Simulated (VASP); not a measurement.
Here is a VASP 6.6.1 calculation.

The input INCAR:

```
  PREC = Accurate
  ENCUT = 600
  EDIFF = 1E-6
  ISMEAR = -1
  SIGMA = 0.05
  LREAL = False
  LASPH = True
  NELM = 120
  ALGO = Normal
  ISIF = 2
  LWAVE = False
  LCHARG = False
  GGA = CA
  NBANDS = 28
  GGA_COMPAT = False
```

KPOINTS

```
regular mesh
0
Gamma
  4 4 4
```

The input POSCAR:

```
NaAuF3
1.0
    4.3390602250      0.0000000000      0.0000000000
    0.0000000000      4.3390602250      0.0000000000
    0.0000000000      0.0000000000      4.3390602250
Na Au F
1 1 3
Direct
    0.0000000000      0.0000000000      0.0000000000
    0.5000000000      0.5000000000      0.5000000000
    0.5000000000      0.5000000000      0.0000000000
    0.0000000000      0.5000000000      0.5000000000
    0.5000000000      0.0000000000      0.5000000000
```

Potentials or basis: VASP PAW LDA potentials, release 64 (Na_pv, Au, F).

Launch:

```bash
$ cat potpaw_LDA.64/Na_pv/POTCAR potpaw_LDA.64/Au/POTCAR potpaw_LDA.64/F/POTCAR > POTCAR
$ mpirun -np 1 vasp_std > vasp.out
```

**Question.** Estimate the band gap on the k mesh.

**Answer.** Zero (an odd number of electrons rules out a gap without spin polarisation).

**Question.** Estimate the pressure.

**Answer.** -1.4 GPa.

Caveat: the k points lie up to 0.36 Å⁻¹ apart, too coarse for converged energies and pressures of a metal; spin-orbit coupling is left out, which moves the levels of the heavy elements; an odd number of electrons without spin polarisation forces a metal; a magnetic or distorted state may lie lower.

Time and hardware: the LDA single point behind this (5 atoms in its input) took 17 s of wall time on one MPI rank of Intel Xeon (Emerald Rapids). The host was shared, so the time is rough.
